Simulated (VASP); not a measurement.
# La (Fd-3m) in VASP: further runs

The runs below take La through single point, relaxation of cell and atoms, with LDA.

Program: VASP 6.6.1. These are calculated values, not measurements. Logs are shortened: lines on timing, memory, paths and dates and some standing lists are left out, and cuts for length are marked.

## Step 1: The cell of the first run

It takes space group Fd-3m (No. 227, cubic). The conventional cell has a = 5.237 Å, b = 5.237 Å, c = 5.237 Å, α = 90.00°, β = 90.00°, γ = 90.00°. Within 3.0 Å of La (site symmetry -43m) lie 4 La at 2.27 Å.

This isn't the form of La at room conditions, which is double hcp.

## Step 2: Single point, LDA (17.96 Å³/atom)

File INCAR:

```
PREC = Accurate ; ENCUT = 500
EDIFF = 1E-6 ; ISMEAR = -1
SIGMA = 0.05 ; LREAL = False
LASPH = True ; NELM = 200
ALGO = Normal ; ISIF = 2
LWAVE = False ; LCHARG = True
LELF = True ; LVHAR = True
NBANDS = 18 ; GGA_COMPAT = False
LMAXMIX = 6
```

File KPOINTS:

```
regular mesh
0
Gamma
  11 11 11
```

File POSCAR:

```
La
1.0
    0.0000000000      2.6186087580      2.6186087580
    2.6186087580      0.0000000000      2.6186087580
    2.6186087580      2.6186087580      0.0000000000
La
2
Direct
   -0.1250000000     -0.1250000000     -0.1250000000
    0.1250000000      0.1250000000      0.1250000000
```

Potentials or basis: VASP PAW LDA potentials, release 64 (La).

On the command line:

```sh
cat potpaw_LDA.64/La/POTCAR > POTCAR
mpirun -np 1 vasp_std > vasp.out
```

OUTCAR:

```text
PREC = Accurate
   ENCUT = 500
   EDIFF = 1E-6
   ISMEAR = -1
   LREAL = False
   LASPH = True
   NELM = 200
   ISIF = 2

 ion  position               nearest neighbor table
   1  0.875  0.875  0.875-   2 2.27   2 2.27   2 2.27   2 2.27
   2  0.125  0.125  0.125-   1 2.27   1 2.27   1 2.27   1 2.27

  LATTYP: Found a face centered cubic cell.
 ALAT       =     5.2372175160

  Lattice vectors:

 A1 = (   0.0000000000,   2.6186087580,   2.6186087580)
 A2 = (   2.6186087580,   0.0000000000,   2.6186087580)
 A3 = (   2.6186087580,   2.6186087580,   0.0000000000)

Analysis of symmetry for initial positions (statically):
=====================================================================
 Subroutine PRICEL returns:
 Original cell was already a primitive cell.

 Routine SETGRP: Setting up the symmetry group for a
 face centered cubic supercell.

 Subroutine GETGRP returns: Found 48 space group operations
 (whereof 12 operations were pure point group operations)
 out of a pool of 48 trial point group operations.

The static configuration has the point symmetry D_3d.
 The point group associated with its full space group is O_h .

Analysis of symmetry for dynamics (positions and initial velocities):
=====================================================================
 Subroutine PRICEL returns:
 Original cell was already a primitive cell.

 Routine SETGRP: Setting up the symmetry group for a
 face centered cubic supercell.

 Subroutine GETGRP returns: Found 48 space group operations
 (whereof 12 operations were pure point group operations)
 out of a pool of 48 trial point group operations.

The dynamic configuration has the point symmetry D_3d.
 The point group associated with its full space group is O_h .

 Subroutine INISYM returns: Found 48 space group operations
 (whereof 12 operations are pure point group operations),
 and found     1 'primitive' translations

----------------------------------------------------------------------------------------

                                     Primitive cell

  volume of cell :      35.9122

  direct lattice vectors                    reciprocal lattice vectors
     0.000000000  2.618608758  2.618608758    -0.190941086  0.190941086  0.190941086
     2.618608758  0.000000000  2.618608758     0.190941086 -0.190941086  0.190941086
     2.618608758  2.618608758  0.000000000     0.190941086  0.190941086 -0.190941086

  length of vectors
     3.703272020  3.703272020  3.703272020     0.330719662  0.330719662  0.330719662

  position of ions in fractional coordinates (direct lattice)
     0.875000000  0.875000000  0.875000000
     0.125000000  0.125000000  0.125000000

  ion indices of the primitive-cell ions
   primitive index   ion index
                 1           1
                 2           2

----------------------------------------------------------------------------------------

 KPOINTS: regular mesh

Automatic generation of k-mesh.
 Grid dimensions read from file:
 generate k-points for:   11   11   11

 Generating k-lattice:

  Cartesian coordinates                     Fractional coordinates (reciprocal lattice)
    -0.017358281  0.017358281  0.017358281     0.090909091  0.000000000  0.000000000
     0.017358281 -0.017358281  0.017358281     0.000000000  0.090909091  0.000000000
     0.017358281  0.017358281 -0.017358281     0.000000000  0.000000000  0.090909091

  Length of vectors
     0.030065424  0.030065424  0.030065424

  Shift w.r.t. Gamma in fractional coordinates (k-lattice)
     0.000000000  0.000000000  0.000000000

 Subroutine IBZKPT returns following result:
 ===========================================

 Found     56 irreducible k-points:

 Following reciprocal coordinates:
            Coordinates               Weight
  0.000000  0.000000  0.000000      1.000000
  0.090909  0.000000  0.000000      8.000000
  0.181818  0.000000  0.000000      8.000000
  0.272727  0.000000  0.000000      8.000000
  0.363636  0.000000  0.000000      8.000000
  0.454545  0.000000  0.000000      8.000000
[... 16 lines left out ...]
 -0.272727  0.181818  0.000000     24.000000
 -0.181818  0.181818  0.000000     12.000000
 [... further k-points ...]
   k-points           NKPTS =     56   k-points in BZ     NKDIM =     56   number of bands    NBANDS=     18
   number of dos      NEDOS =    301   number of ions     NIONS =      2
   total plane-waves  NPLWV =  21952
   dimension x,y,z NGX =    28 NGY =   28 NGZ =   28
   dimension x,y,z NGXF=    56 NGYF=   56 NGZF=   56
   ions per type =               2
   NGX,Y,Z   is equivalent  to a cutoff of  12.57, 12.57, 12.57 a.u.
   NGXF,Y,Z  is equivalent  to a cutoff of  25.14, 25.14, 25.14 a.u.
 SYSTEM =  unknown system
   PREC   = accura    normal or accurate (medium, high low for compatibility)
   ISTART =      0    job   : 0-new  1-cont  2-samecut
   ICHARG =      2    charge: 1-file 2-atom 10-const
   ISPIN  =      1    spin polarized calculation?
   LNONCOLLINEAR =      F non collinear calculations
   LSORBIT =      F    spin-orbit coupling
   LASPH  =      T    aspherical Exc in radial PAW
   ENCUT  =  500.0 eV  36.75 Ry    6.06 a.u.   6.75  6.75  6.75*2*pi/ulx,y,z
   NELM   =    200;   NELMIN=  2; NELMDL= -5     # of ELM steps
   EDIFF  = 0.1E-05   stopping-criterion for ELM
   LREAL  =      F    real-space projection
   EDIFFG = 0.1E-04   stopping-criterion for IOM
   NSW    =      0    number of steps for IOM
   IBRION =     -1    ionic relax: 0-MD 1-quasi-New 2-CG
   NFREE  =      0    steps in history (QN), initial steepest desc. (CG)
   ISIF   =      2    stress and relaxation
   ISYM   =      2    0-nonsym 1-usesym 2-fastsym
   POTIM  = 0.5000    time-step for ionic-motion
   TEBEG  =    0.0;   TEEND  =   0.0 temperature during run
   PSTRESS=    0.0 pullay stress
   NELECT =      22.0000    total number of electrons
   NUPDOWN=      -1.0000    fix difference up-down
   EMIN   =  10.00;   EMAX   =-10.00  energy-range for DOS
   EFERMI =   0.00;   METHOD = LEGACY
   ISMEAR =    -1;   SIGMA  =   0.05  broadening in eV -4-tet -1-fermi 0-gaus
   EFERMI_NEDOS =   21; number of points for ismear=-14 and -15
   IALGO  =     38    algorithm
   IMIX   =      4    mixing-type and parameters
     AMIX     =   0.40;   BMIX     =  1.00
     AMIX_MAG =   1.60;   BMIX_MAG =  1.00
  volume/ion in A,a.u.               =      17.96       121.17
  Fermi-wavevector in a.u.,A,eV,Ry     =   1.390385  2.627447 26.302385  1.933171
  Thomas-Fermi vector in A             =   2.514325
   LORBIT       =      0    0 simple, 1 ext, 2 COOP (PROOUT), +10 PAW based schemes
   GGA     = CA    functional components
   LHFCALC =     F    Hartree Fock is set to
   AEXX    =    0.0000 exact exchange contribution
   IVDW    =     0    specifies the selected vdW correction
   LEPSILON=     F    determine dielectric tensor
   LRPA    =     F    only Hartree local field effects (RPA)
 non-spin polarized calculation
  energy-cutoff  :      500.00
  volume of cell :       35.91
 maximum number of plane-waves:       941
   NGX = 13   NGY = 13   NGZ = 13

 number of electron      21.9999999 magnetization

 Free energy of the ion-electron system (eV)
  ---------------------------------------------------
  ext. energy  EPLUGINS =         0.00000000
  ---------------------------------------------------
  free energy    TOTEN  =         1.19562713 eV

  energy without entropy =        1.20488689  energy(sigma->0) =        1.20025701

 E-fermi :  15.7617     XC(G=0): -12.7278

 val. band max:       15.7392086183   @ k =  -0.4545   0.3636   0.1818
 cond. band min:      15.8478041086   @ k =   0.4545   0.0909   0.0000
 fundamental gap:      0.1085954903
 Fermi energy:        15.7617297526

 k-point     1 :       0.0000    0.0000    0.0000
  band No.  band energies     occupation
      1     -20.1768      2.00000
      2     -10.3666      2.00000
      3      -3.2199      2.00000
      4      -3.2199      2.00000
      5      -3.2199      2.00000
      6       2.1598      2.00000
[... 10 lines left out ...]
     17      18.5230      0.00000
     18      20.9442      0.00000

 k-point     2 :       0.0909    0.0000    0.0000
  band No.  band energies     occupation
      1     -20.0873      2.00000
      2     -10.7337      2.00000
      3      -3.3153      2.00000
      4      -3.3153      2.00000
      5      -3.0377      2.00000
      6       2.3245      2.00000
[... 10 lines left out ...]
     17      18.5349      0.00000
     18      20.9444      0.00000

 k-point     3 :       0.1818    0.0000    0.0000
  band No.  band energies     occupation
      1     -19.8268      2.00000
      2     -11.6359      2.00000
      3      -3.5488      2.00000
      4      -3.5488      2.00000
      5      -2.7111      2.00000
      6       2.7424      2.00000
[... 10 lines left out ...]
     17      18.5670      0.00000
     18      20.7818      0.00000

 k-point     4 :       0.2727    0.0000    0.0000
  band No.  band energies     occupation
      1     -19.4252      2.00000
      2     -12.7307      2.00000
      3      -3.8165      2.00000
      4      -3.8165      2.00000
      5      -2.5176      2.00000
      6       3.2466      2.00000
[... 10 lines left out ...]
     17      19.0369      0.00000
     18      19.7055      0.00000

 k-point     5 :       0.3636    0.0000    0.0000
  band No.  band energies     occupation
      1     -18.9581      2.00000
      2     -13.7408      2.00000
      3      -4.0347      2.00000
      4      -4.0347      2.00000
      5      -2.4721      2.00000
      6       3.6727      2.00000
[... 10 lines left out ...]
     17      19.5639      0.00000
     18      19.5639      0.00000

 k-point     6 :       0.4545    0.0000    0.0000
  band No.  band energies     occupation
      1     -18.5995      2.00000
      2     -14.3913      2.00000
      3      -4.1544      2.00000
      4      -4.1544      2.00000
      5      -2.4799      2.00000
      6       3.9096      2.00000
[... 10 lines left out ...]
     17      19.8708      0.00000
     18      19.8708      0.00000

 k-point     7 :       0.0909    0.0909    0.0000
  band No.  band energies     occupation
      1     -20.0568      2.00000
      2     -10.8477      2.00000
      3      -3.4506      2.00000
      4      -3.4506      2.00000
      5      -2.7487      2.00000
      6       2.0569      2.00000
[... 10 lines left out ...]
     17      18.5306      0.00000
     18      20.9482      0.00000

 k-point     8 :       0.1818    0.0909    0.0000
  band No.  band energies     occupation
      1     -19.8511      2.00000
      2     -11.5513      2.00000
      3      -3.7037      2.00000
      4      -3.6838      2.00000
      5      -2.3128      2.00000
      6       2.1495      2.00000
[... 10 lines left out ...]
     17      18.5904      0.00000
     18      20.9309      0.00000
[... 229 lines left out ...]
     17      19.1443      0.00000
     18      19.9903      0.00000

 k-point    20 :       0.4545    0.1818    0.0000
  band No.  band energies     occupation
      1     -18.4691      2.00000
      2     -14.5508      2.00000
      3      -4.9691      2.00000
      4      -4.5127      2.00000
      5      -0.7889      2.00000
      6       2.9946      2.00000
[... 10 lines left out ...]
     17      19.6301      0.00000
     18      19.9816      0.00000

 k-point    21 :      -0.4545    0.1818    0.0000
  band No.  band energies     occupation
      1     -18.1958      2.00000
      2     -14.9719      2.00000
      3      -5.1729      2.00000
      4      -4.4664      2.00000
      5      -0.8201      2.00000
      6       3.5597      2.00000
[... 10 lines left out ...]
     17      19.8464      0.00000
     18      20.0532      0.00000

 k-point    22 :      -0.3636    0.1818    0.0000
  band No.  band energies     occupation
      1     -18.3625      2.00000
      2     -14.7204      2.00000
      3      -5.1989      2.00000
      4      -4.3012      2.00000
      5      -0.9276      2.00000
      6       3.7995      2.00000
[... 10 lines left out ...]
     17      19.6148      0.00000
     18      20.3214      0.00000

 k-point    23 :      -0.2727    0.1818    0.0000
  band No.  band energies     occupation
      1     -18.8103      2.00000
      2     -13.9723      2.00000
      3      -5.0201      2.00000
      4      -4.0504      2.00000
      5      -1.1562      2.00000
      6       3.6231      2.00000
[... 10 lines left out ...]
     17      19.2966      0.00000
     18      20.1004      0.00000

 k-point    24 :      -0.1818    0.1818    0.0000
  band No.  band energies     occupation
      1     -19.2734      2.00000
      2     -13.0535      2.00000
      3      -4.6327      2.00000
      4      -3.7781      2.00000
      5      -1.5965      2.00000
      6       3.2071      2.00000
[... 10 lines left out ...]
     17      19.5939      0.00000
     18      20.2151      0.00000

 [... further k-points ...]

------------------------ aborting loop because EDIFF is reached ----------------------------------------

  FORCE on cell =-STRESS in cart. coord.  units (eV):
  Direction    XX          YY          ZZ          XY          YZ          ZX
  --------------------------------------------------------------------------------------
  -------------------------------------------------------------------------------------
  Total       41.6136447     41.6136447     41.6136447     -0.0000000      0.0000000      0.0000000
  in kB     1856.5407821   1856.5407821   1856.5407821     -0.0000000      0.0000000      0.0000000
  external PRESSURE =    1856.5407821 kB  Pullay stress =       0.0000000 kB

 VOLUME and BASIS-vectors are now :
 -----------------------------------------------------------------------------
  energy-cutoff  :      500.00
  volume of cell :       35.91
      direct lattice vectors                 reciprocal lattice vectors
     0.000000000  2.618608758  2.618608758    -0.190941086  0.190941086  0.190941086
     2.618608758  0.000000000  2.618608758     0.190941086 -0.190941086  0.190941086
     2.618608758  2.618608758  0.000000000     0.190941086  0.190941086 -0.190941086

 POSITION                                       TOTAL-FORCE (eV/Angst)
 -----------------------------------------------------------------------------------
      4.58257      4.58257      4.58257         0.000000      0.000000      0.000000
      0.65465      0.65465      0.65465        -0.000000     -0.000000     -0.000000
 -----------------------------------------------------------------------------------
    total drift:                                0.000000     -0.000000     -0.000000

  FREE ENERGIE OF THE ION-ELECTRON SYSTEM (eV)
  ---------------------------------------------------
  free  energy   TOTEN  =         1.1956271319 eV

  energy  without entropy=        1.2048868949  energy(sigma->0) =        1.20025701
```

It took 27 s on 1 thread of Intel Xeon 8481C, shared host; peak memory 0.17 GiB.

Results:

```
Free energy            : 1.1956 eV
Pressure               : 185.7 GPa
Band gap on the k mesh : zero (bands 11 and 12 overlap by 0.34 eV)
```

Levels at points of the mesh, in eV from the Fermi level:
```tsv
k point	band 9	band 10	band 11	band 12	band 13	band 14
(0.00, 0.00, 0.00)	-2.49	-1.30	-1.30	1.09	1.09	1.09
```

Caveat: the cell stands under pressure; spin-orbit coupling is left out, which moves the levels of the heavy elements.

## Step 3: Relaxation of cell and atoms, LDA

This run uses another cell than the first one, of 40.51 Å³/atom.

File INCAR:

```
ALGO = Normal
EDIFF = 1E-7
EDIFFG = -0.005
ENCUT = 500
GGA_COMPAT = False
IBRION = 2
ISIF = 3
ISMEAR = -1
LASPH = True
LCHARG = False
LMAXMIX = 6
LREAL = False
LWAVE = False
NELM = 200
NELMIN = 4
NSW = 60
PREC = Accurate
SIGMA = 0.05
```

File KPOINTS:

```
k-points
0
Gamma
  11 11 11
```

File POSCAR:

```
La
1.0
    0.0000000000      3.4344253499      3.4344253499
    3.4344253499      0.0000000000      3.4344253499
    3.4344253499      3.4344253499      0.0000000000
La
2
Direct
   -0.1250000000     -0.1250000000     -0.1250000000
    0.1250000000      0.1250000000      0.1250000000
```

Potentials or basis: VASP PAW LDA potentials, release 64 (La).

On the command line:

```sh
cat potpaw_LDA.64/La/POTCAR > POTCAR
mpirun -np 1 vasp_std > vasp.out
```

OUTCAR:

```text
EDIFF = 1E-7
   EDIFFG = -0.005
   ENCUT = 500
   IBRION = 2
   ISIF = 3
   ISMEAR = -1
   LASPH = True
   LREAL = False
   NELM = 200
   NELMIN = 4
   NSW = 60
   PREC = Accurate

 ion  position               nearest neighbor table
   1  0.875  0.875  0.875-   2 2.97   2 2.97   2 2.97   2 2.97
   2  0.125  0.125  0.125-   1 2.97   1 2.97   1 2.97   1 2.97

  LATTYP: Found a face centered cubic cell.
 ALAT       =     6.8688506998

  Lattice vectors:

 A1 = (   0.0000000000,   3.4344253499,   3.4344253499)
 A2 = (   3.4344253499,   0.0000000000,   3.4344253499)
 A3 = (   3.4344253499,   3.4344253499,   0.0000000000)

Analysis of symmetry for initial positions (statically):
=====================================================================
 Subroutine PRICEL returns:
 Original cell was already a primitive cell.

 Routine SETGRP: Setting up the symmetry group for a
 face centered cubic supercell.

[... 226 lines left out ...]
     12       9.5859      0.00000
     13       9.5859      0.00000
     14       9.5859      0.00000
[... 450 lines left out ...]
--------------------------------------- Ionic step        3  -------------------------------------------

 number of electron      21.9999999 magnetization

 Free energy of the ion-electron system (eV)
  ---------------------------------------------------
  ext. energy  EPLUGINS =         0.00000000
  ---------------------------------------------------
  free energy    TOTEN  =        -9.45264583 eV

  energy without entropy =       -9.44183839  energy(sigma->0) =       -9.44724211

 E-fermi :   7.9179     XC(G=0):  -9.7835

 val. band max:        7.8453433603   @ k =   0.3636   0.2727   0.0000
 cond. band min:       7.9299984560   @ k =   0.4545   0.3636   0.0909
 fundamental gap:      0.0846550957
 Fermi energy:         7.9178576836

 k-point     1 :       0.0000    0.0000    0.0000
  band No.  band energies     occupation
      1     -25.5759      2.00000
      2     -23.4626      2.00000
      3      -9.8042      2.00000
      4      -9.8042      2.00000
      5      -9.8042      2.00000
      6      -7.3785      2.00000
      7      -7.3785      2.00000
      8      -7.3785      2.00000
      9       5.6125      2.00000
     10       7.1370      2.00000
     11       7.1370      2.00000
     12       8.8643      0.00000
     13       8.8643      0.00000
     14       8.8643      0.00000
[... 444 lines left out ...]
  FREE ENERGIE OF THE ION-ELECTRON SYSTEM (eV)
  ---------------------------------------------------
  free  energy   TOTEN  =        -9.4526458284 eV

  energy  without entropy=       -9.4418383929  energy(sigma->0) =       -9.44724211

 reached required accuracy - stopping structural energy minimisation
```

CONTCAR:

```text
La
   1.00000000000000
     0.0000000000000000    3.2555123118077169    3.2555123118077169
     3.2555123118077165   -0.0000000000000000    3.2555123118077169
     3.2555123118077165    3.2555123118077169    0.0000000000000000
  La
     2
Direct
     0.8750000000000000    0.8750000000000000    0.8750000000000000
     0.1250000000000000    0.1250000000000000    0.1250000000000000

  0.00000000E+00  0.00000000E+00  0.00000000E+00
  0.00000000E+00  0.00000000E+00  0.00000000E+00
```

Wall time 3.2 min (1 thread of Intel Xeon 8481C, shared host); peak memory 0.23 GiB.

What came out:

```yaml
Free_energy: -9.4526 eV
Relaxed_volume: 34.50 Å³/atom
Relaxed_cell: a = 4.604 Å, b = 4.604 Å, c = 4.604 Å, α = 60.00°, β = 60.00°, γ = 60.00°
Space_group_after_relaxing_to_0.1_Å: Fd-3m (No. 227)
Energy_gained_by_relaxing: 138.0 meV/atom
Ionic_steps: 3
Pressure_after_relaxing: 0.0 GPa
Band_gap_on_the_k_mesh: zero (bands 11 and 12 overlap by 0.26 eV)
```

The path:
```
step  energy change (eV)  largest force (eV/Å)  pressure (GPa)  volume (Å³)
   1              0.0000                0.0000           -6.05        81.02
   2             -0.2088                0.0000            5.03        64.38
   3             -0.2760                0.0000           -0.02        69.01
```

Final structure:
```xyz
2
Lattice="0.0000 3.2555 3.2555 3.2555 0.0000 3.2555 3.2555 3.2555 0.0000" Properties=species:S:1:pos:R:3 pbc="T T T"
La    5.6971    5.6971    5.6971
La    0.8139    0.8139    0.8139
```

Caveat: spin-orbit coupling is left out, which moves the levels of the heavy elements.

The gap in the log of VASP goes by the Fermi energy; the results here count the filled bands.